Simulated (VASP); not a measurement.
# BiTe (Fm-3m) in VASP: a series of runs

Runs on BiTe. Level: PBEsol. Tasks: relaxation of cell and atoms.

Program: VASP 6.6.1. These are calculated values, not measurements. Logs are shortened: lines on timing, memory, paths and dates and some standing lists are left out, and cuts for length are marked.

**1. The cell of the first run**

Symmetry: Fm-3m, No. 225, cubic system. Conventional cell: a = 5.478 Å, b = 5.478 Å, c = 5.478 Å, α = 90.00°, β = 90.00°, γ = 90.00°. Bi (site symmetry m-3m) has 6 Te at 2.74 Å within 3.6 Å. Within 3.6 Å of Te (site symmetry m-3m) lie 6 Bi at 2.74 Å.

**2. Relaxation of cell and atoms, PBEsol, target pressure 90 GPa, at which the enthalpy is minimised**

File INCAR:

```
  PREC = Accurate
  ENCUT = 600
  EDIFF = 1E-6
  ISMEAR = 0
  SIGMA = 0.1
  LREAL = False
  LASPH = True
  NELM = 100
  ALGO = Normal
  ISIF = 3
  LWAVE = False
  LCHARG = False
  GGA = PS
  IBRION = 2
  NSW = 70
  EDIFFG = -0.008
  PSTRESS = 900.0
```

File KPOINTS:

```
regular mesh
0
Gamma
  14 14 14
```

File POSCAR:

```
BiTe
1.0
    0.0000000000      2.7388885143      2.7388885143
    2.7388885143      0.0000000000      2.7388885143
    2.7388885143      2.7388885143      0.0000000000
Bi Te
1 1
Direct
    0.0000000000      0.0000000000      0.0000000000
    0.5000000000      0.5000000000      0.5000000000
```

Potentials or basis: VASP PAW PBE potentials, release 64 (Bi_d, Te).

Run with:

```bash
> cat potpaw_PBE.64/Bi_d/POTCAR potpaw_PBE.64/Te/POTCAR > POTCAR
> mpirun -np 1 vasp_std > vasp.out
```

OUTCAR:

```text
PREC = Accurate
   ENCUT = 600
   EDIFF = 1E-6
   ISMEAR = 0
   LREAL = False
   LASPH = True
   NELM = 100
   ISIF = 3
   GGA = PS
   IBRION = 2
   NSW = 70
   EDIFFG = -0.008
   PSTRESS = 900.0

 ion  position               nearest neighbor table
   1  0.000  0.000  0.000-   2 2.74   2 2.74   2 2.74   2 2.74   2 2.74   2 2.74
   2  0.500  0.500  0.500-   1 2.74   1 2.74   1 2.74   1 2.74   1 2.74   1 2.74

  LATTYP: Found a face centered cubic cell.
 ALAT       =     5.4777770286

  Lattice vectors:

 A1 = (   0.0000000000,   2.7388885143,   2.7388885143)
 A2 = (   2.7388885143,   0.0000000000,   2.7388885143)
 A3 = (   2.7388885143,   2.7388885143,   0.0000000000)

Analysis of symmetry for initial positions (statically):
=====================================================================
 Subroutine PRICEL returns:
 Original cell was already a primitive cell.

 Routine SETGRP: Setting up the symmetry group for a
 face centered cubic supercell.

 Subroutine GETGRP returns: Found 48 space group operations
 (whereof 48 operations were pure point group operations)
 out of a pool of 48 trial point group operations.

The static configuration has the point symmetry O_h .

Analysis of symmetry for dynamics (positions and initial velocities):
=====================================================================
 Subroutine PRICEL returns:
 Original cell was already a primitive cell.

 Routine SETGRP: Setting up the symmetry group for a
 face centered cubic supercell.

 Subroutine GETGRP returns: Found 48 space group operations
 (whereof 48 operations were pure point group operations)
 out of a pool of 48 trial point group operations.

The dynamic configuration has the point symmetry O_h .

 Subroutine INISYM returns: Found 48 space group operations
 (whereof 48 operations are pure point group operations),
 and found     1 'primitive' translations

----------------------------------------------------------------------------------------

                                     Primitive cell

  volume of cell :      41.0916

  direct lattice vectors                    reciprocal lattice vectors
     0.000000000  2.738888514  2.738888514    -0.182555806  0.182555806  0.182555806
     2.738888514  0.000000000  2.738888514     0.182555806 -0.182555806  0.182555806
     2.738888514  2.738888514  0.000000000     0.182555806  0.182555806 -0.182555806

  length of vectors
     3.873373283  3.873373283  3.873373283     0.316195931  0.316195931  0.316195931

  position of ions in fractional coordinates (direct lattice)
     0.000000000  0.000000000  0.000000000
     0.500000000  0.500000000  0.500000000

  ion indices of the primitive-cell ions
   primitive index   ion index
                 1           1
                 2           2

----------------------------------------------------------------------------------------

 KPOINTS: regular mesh

Automatic generation of k-mesh.
 Grid dimensions read from file:
 generate k-points for:   14   14   14

 Generating k-lattice:

  Cartesian coordinates                     Fractional coordinates (reciprocal lattice)
    -0.013039700  0.013039700  0.013039700     0.071428571  0.000000000  0.000000000
     0.013039700 -0.013039700  0.013039700     0.000000000  0.071428571  0.000000000
     0.013039700  0.013039700 -0.013039700     0.000000000  0.000000000  0.071428571

  Length of vectors
     0.022585424  0.022585424  0.022585424

  Shift w.r.t. Gamma in fractional coordinates (k-lattice)
     0.000000000  0.000000000  0.000000000

 Subroutine IBZKPT returns following result:
 ===========================================

 Found    104 irreducible k-points:

 Following reciprocal coordinates:
            Coordinates               Weight
  0.000000  0.000000  0.000000      1.000000
  0.071429  0.000000  0.000000      8.000000
  0.142857  0.000000  0.000000      8.000000
  0.214286  0.000000  0.000000      8.000000
  0.285714  0.000000  0.000000      8.000000
  0.357143  0.000000  0.000000      8.000000
[... 16 lines left out ...]
  0.214286  0.142857  0.000000     24.000000
  0.285714  0.142857  0.000000     24.000000
 [... further k-points ...]
   k-points           NKPTS =    104   k-points in BZ     NKDIM =    104   number of bands    NBANDS=     14
   number of dos      NEDOS =    301   number of ions     NIONS =      2
   total plane-waves  NPLWV =  32768
   dimension x,y,z NGX =    32 NGY =   32 NGZ =   32
   dimension x,y,z NGXF=    64 NGYF=   64 NGZF=   64
   ions per type =               1   1
   NGX,Y,Z   is equivalent  to a cutoff of  13.73, 13.73, 13.73 a.u.
   NGXF,Y,Z  is equivalent  to a cutoff of  27.47, 27.47, 27.47 a.u.
 SYSTEM =  unknown system
   PREC   = accura    normal or accurate (medium, high low for compatibility)
   ISTART =      0    job   : 0-new  1-cont  2-samecut
   ICHARG =      2    charge: 1-file 2-atom 10-const
   ISPIN  =      1    spin polarized calculation?
   LNONCOLLINEAR =      F non collinear calculations
   LSORBIT =      F    spin-orbit coupling
   LASPH  =      T    aspherical Exc in radial PAW
   ENCUT  =  600.0 eV  44.10 Ry    6.64 a.u.   7.74  7.74  7.74*2*pi/ulx,y,z
   NELM   =    100;   NELMIN=  2; NELMDL= -5     # of ELM steps
   EDIFF  = 0.1E-05   stopping-criterion for ELM
   LREAL  =      F    real-space projection
   EDIFFG = -.8E-02   stopping-criterion for IOM
   NSW    =     70    number of steps for IOM
   IBRION =      2    ionic relax: 0-MD 1-quasi-New 2-CG
   NFREE  =      1    steps in history (QN), initial steepest desc. (CG)
   ISIF   =      3    stress and relaxation
   ISYM   =      2    0-nonsym 1-usesym 2-fastsym
   POTIM  = 0.5000    time-step for ionic-motion
   TEBEG  =    0.0;   TEEND  =   0.0 temperature during run
   PSTRESS=  900.0 pullay stress
   NELECT =      21.0000    total number of electrons
   NUPDOWN=      -1.0000    fix difference up-down
   EMIN   =  10.00;   EMAX   =-10.00  energy-range for DOS
   EFERMI =   0.00;   METHOD = LEGACY
   ISMEAR =     0;   SIGMA  =   0.10  broadening in eV -4-tet -1-fermi 0-gaus
   EFERMI_NEDOS =   21; number of points for ismear=-14 and -15
   IALGO  =     38    algorithm
   IMIX   =      4    mixing-type and parameters
     AMIX     =   0.40;   BMIX     =  1.00
     AMIX_MAG =   1.60;   BMIX_MAG =  1.00
  volume/ion in A,a.u.               =      20.55       138.65
  Fermi-wavevector in a.u.,A,eV,Ry     =   1.308871  2.473408 23.308736  1.713144
  Thomas-Fermi vector in A             =   2.439509
   LORBIT       =      0    0 simple, 1 ext, 2 COOP (PROOUT), +10 PAW based schemes
   GGA     = PS    functional components
   LHFCALC =     F    Hartree Fock is set to
   AEXX    =    0.0000 exact exchange contribution
   IVDW    =     0    specifies the selected vdW correction
   LEPSILON=     F    determine dielectric tensor
   LRPA    =     F    only Hartree local field effects (RPA)
 conjugate gradient relaxation of ions
 non-spin polarized calculation
 Gauss-broadening in eV      SIGMA  =   0.10
  energy-cutoff  :      600.00
  volume of cell :       41.09
 maximum number of plane-waves:      1391
   NGX = 15   NGY = 15   NGZ = 15

--------------------------------------- Ionic step        1  -------------------------------------------

 number of electron      21.0000000 magnetization

 Free energy of the ion-electron system (eV)
  ---------------------------------------------------
  ext. energy  EPLUGINS =         0.00000000
  ---------------------------------------------------
  free energy    TOTEN  =        -4.38308514 eV

  energy without entropy =       -4.37822823  energy(sigma->0) =       -4.38065669

------------------------ aborting loop because EDIFF is reached ----------------------------------------

  FORCE on cell =-STRESS in cart. coord.  units (eV):
  Direction    XX          YY          ZZ          XY          YZ          ZX
  --------------------------------------------------------------------------------------
  -------------------------------------------------------------------------------------
  Total       18.6712824     18.6712824     18.6712824      0.0000000      0.0000000      0.0000000
  in kB      728.0004882    728.0004882    728.0004882      0.0000000      0.0000000      0.0000000
  external PRESSURE =    -171.9995118 kB  Pullay stress =     900.0000000 kB
[... 137 lines left out ...]
  enthalpy is  TOTEN    =        18.5851938935 eV   P V=       21.9548656359

--------------------------------------- Ionic step        5  -------------------------------------------

 number of electron      21.0000001 magnetization

 Free energy of the ion-electron system (eV)
  ---------------------------------------------------
  ext. energy  EPLUGINS =         0.00000000
  ---------------------------------------------------
  free energy    TOTEN  =        -3.33173972 eV

  energy without entropy =       -3.32540722  energy(sigma->0) =       -3.32857347

 E-fermi :  15.4224     XC(G=0): -12.2586

 val. band max:       15.4139541305   @ k =  -0.4286   0.5000   0.0714
 cond. band min:      15.4254326552   @ k =  -0.3571   0.4286   0.2143
 fundamental gap:      0.0114785247
 Fermi energy:        15.4224492619

 k-point     1 :       0.0000    0.0000    0.0000
  band No.  band energies     occupation
      1      -8.9434      2.00000
      2      -8.9434      2.00000
      3      -8.8725      2.00000
      4      -8.8725      2.00000
      5      -8.8725      2.00000
      6      -3.7800      2.00000
      7      10.3841      2.00000
      8      10.9306      2.00000
      9      10.9306      2.00000
     10      10.9306      2.00000
     11      18.3681      0.00000
     12      18.3681      0.00000
     13      18.3681      0.00000
     14      18.9428      0.00000
[... 375 lines left out ...]
 k-point    24 :       0.2857    0.1429    0.0000
  band No.  band energies     occupation
      1      -9.0251      2.00000
      2      -8.9465      2.00000
      3      -8.8828      2.00000
      4      -8.8375      2.00000
      5      -8.8293      2.00000
      6      -2.5361      2.00000
      7       5.4687      2.00000
      8       9.8255      2.00000
      9      10.4534      2.00000
     10      12.0604      2.00000
     11      16.3859      0.00000
     12      17.1813      0.00000
     13      17.8348      0.00000
     14      18.2095      0.00000

 [... further k-points ...]

------------------------ aborting loop because EDIFF is reached ----------------------------------------

  FORCE on cell =-STRESS in cart. coord.  units (eV):
  Direction    XX          YY          ZZ          XY          YZ          ZX
  --------------------------------------------------------------------------------------
  -------------------------------------------------------------------------------------
  Total       21.9135356     21.9135356     21.9135356     -0.0000000      0.0000000     -0.0000000
  in kB      899.8659821    899.8659821    899.8659821     -0.0000000      0.0000000     -0.0000000
  external PRESSURE =      -0.1340179 kB  Pullay stress =     900.0000000 kB
[... 17 lines left out ...]
  FREE ENERGIE OF THE ION-ELECTRON SYSTEM (eV)
  ---------------------------------------------------
  free  energy   TOTEN  =        -3.3317397172 eV

  energy  without entropy=       -3.3254072212  energy(sigma->0) =       -3.32857347

  enthalpy is  TOTEN    =        18.5850594590 eV   P V=       21.9167991762

 reached required accuracy - stopping structural energy minimisation
```

It took 1.9 min on 1 thread of Intel Xeon 6975P-C (Granite Rapids), shared host; peak memory 0.24 GiB.

Results:

* Free energy: -3.3317 eV
* Relaxed volume: 19.51 Å³/atom
* Relaxed cell: a = 3.807 Å, b = 3.807 Å, c = 3.807 Å, α = 60.00°, β = 60.00°, γ = 60.00°
* Space group after relaxing (to 0.1 Å): Fm-3m (No. 225)
* Energy change on relaxing (the run minimises the enthalpy): +525.7 meV/atom
* Ionic steps: 5
* Pressure after relaxing: 90.0 GPa
* Band gap on the k mesh: zero (an odd number of electrons rules out a gap without spin polarisation)

The path:
| step | energy change (eV) | largest force (eV/Å) | pressure (GPa) | volume (Å³) |
| --- | --- | --- | --- | --- |
| 1 | 0.0000 | 0.0000 | 72.80 | 41.09 |
| 2 | 10.6243 | 0.0000 | 258.79 | 29.32 |
| 3 | 0.8939 | 0.0000 | 87.46 | 39.30 |
| 4 | 1.0134 | 0.0000 | 89.39 | 39.08 |
| 5 | 1.0513 | 0.0000 | 89.99 | 39.02 |

Final structure:
```cif
data_structure
_symmetry_space_group_name_H-M 'P 1'
_symmetry_Int_Tables_number 1
_cell_length_a 3.8070
_cell_length_b 3.8070
_cell_length_c 3.8070
_cell_angle_alpha 60.000
_cell_angle_beta 60.000
_cell_angle_gamma 60.000
_cell_volume 39.02
loop_
_atom_site_label
_atom_site_type_symbol
_atom_site_fract_x
_atom_site_fract_y
_atom_site_fract_z
_atom_site_occupancy
Bi1 Bi 0.00000 0.00000 0.00000 1
Te1 Te 0.50000 0.50000 0.50000 1
```

Caveat: the cell is relaxed towards a set pressure, so the run minimises the enthalpy, not the energy; the PAW data sets were made with another functional, which shifts forces and pressure a little; spin-orbit coupling is left out, which moves the levels of the heavy elements; an odd number of electrons without spin polarisation forces a metal; a magnetic or distorted state may lie lower.

**3. Relaxation of cell and atoms, PBEsol, target pressure 4 GPa, at which the enthalpy is minimised**

This run uses another cell than the first one, of 30.60 Å³/atom.

File INCAR:

```
SYSTEM = BiTe
ALGO = Normal ; EDIFF = 1E-6
EDIFFG = -0.008 ; ENCUT = 600
GGA = PS ; IBRION = 2
ISIF = 3 ; ISMEAR = 0
LASPH = .TRUE. ; LCHARG = .FALSE.
LREAL = .FALSE. ; LWAVE = .FALSE.
NELM = 100 ; NSW = 70
PREC = Accurate ; PSTRESS = 40.0
SIGMA = 0.1
```

File KPOINTS:

```
k-points
0
G
  12 12 12
  0 0 0
```

File POSCAR:

```
BiTe
1.0
    0.0000000000      3.1277467128      3.1277467128
    3.1277467128      0.0000000000      3.1277467128
    3.1277467128      3.1277467128      0.0000000000
Bi Te
1 1
Direct
    0.0000000000      0.0000000000      0.0000000000
    0.5000000000      0.5000000000      0.5000000000
```

Potentials or basis: VASP PAW PBE potentials, release 64 (Bi_d, Te).

Run with:

```bash
> cat potpaw_PBE.64/Bi_d/POTCAR potpaw_PBE.64/Te/POTCAR > POTCAR
> mpirun -np 1 vasp_std > vasp.out
```

Wall time 75 s (1 thread of Intel Xeon 6975P-C (Granite Rapids), shared host); peak memory 0.25 GiB.

The run converged. Its results:

| Property | Result |
| --- | --- |
| Free energy | -7.9454 eV |
| Relaxed volume | 30.67 Å³/atom |
| Relaxed cell | a = 4.427 Å, b = 4.427 Å, c = 4.427 Å, α = 60.00°, β = 60.00°, γ = 60.00° |
| Space group after relaxing (to 0.1 Å) | Fm-3m (No. 225) |
| Energy change on relaxing (the run minimises the enthalpy) | -1.9 meV/atom |
| Ionic steps | 3 |
| Pressure after relaxing | 4.0 GPa |
| Band gap on the k mesh | zero (an odd number of electrons rules out a gap without spin polarisation) |

The path:
```
step  energy change (eV)  largest force (eV/Å)  pressure (GPa)  volume (Å³)
   1              0.0000                0.0000            4.19        61.20
   2             -0.0081                0.0000            3.80        61.52
   3             -0.0039                0.0000            4.00        61.35
```

Final structure:
```
Bi Te
1.0
     0.00000    3.13034    3.13034
     3.13034    0.00000    3.13034
     3.13034    3.13034    0.00000
Bi Te
1 1
Direct
  0.00000 0.00000 0.00000
  0.50000 0.50000 0.50000
```

Levels at points of the mesh, in eV from the Fermi level:
| k point | band 8 | band 9 | band 10 | band 11 | band 12 | band 13 |
| --- | --- | --- | --- | --- | --- | --- |
| (0.00, 0.00, 0.00) | -2.78 | -2.78 | -2.78 | 2.38 | 2.38 | 2.38 |
| (0.50, 0.00, 0.00) | -2.09 | -2.09 | -1.54 | -0.88 | -0.77 | -0.77 |
| (0.50, 0.50, 0.00) | -6.36 | -4.48 | -4.48 | 1.82 | 4.09 | 4.09 |

Caveat: the cell is relaxed towards a set pressure, so the run minimises the enthalpy, not the energy; the PAW data sets were made with another functional, which shifts forces and pressure a little; spin-orbit coupling is left out, which moves the levels of the heavy elements; an odd number of electrons without spin polarisation forces a metal; a magnetic or distorted state may lie lower.

The gap in the log of VASP goes by the Fermi energy; the results here count the filled bands.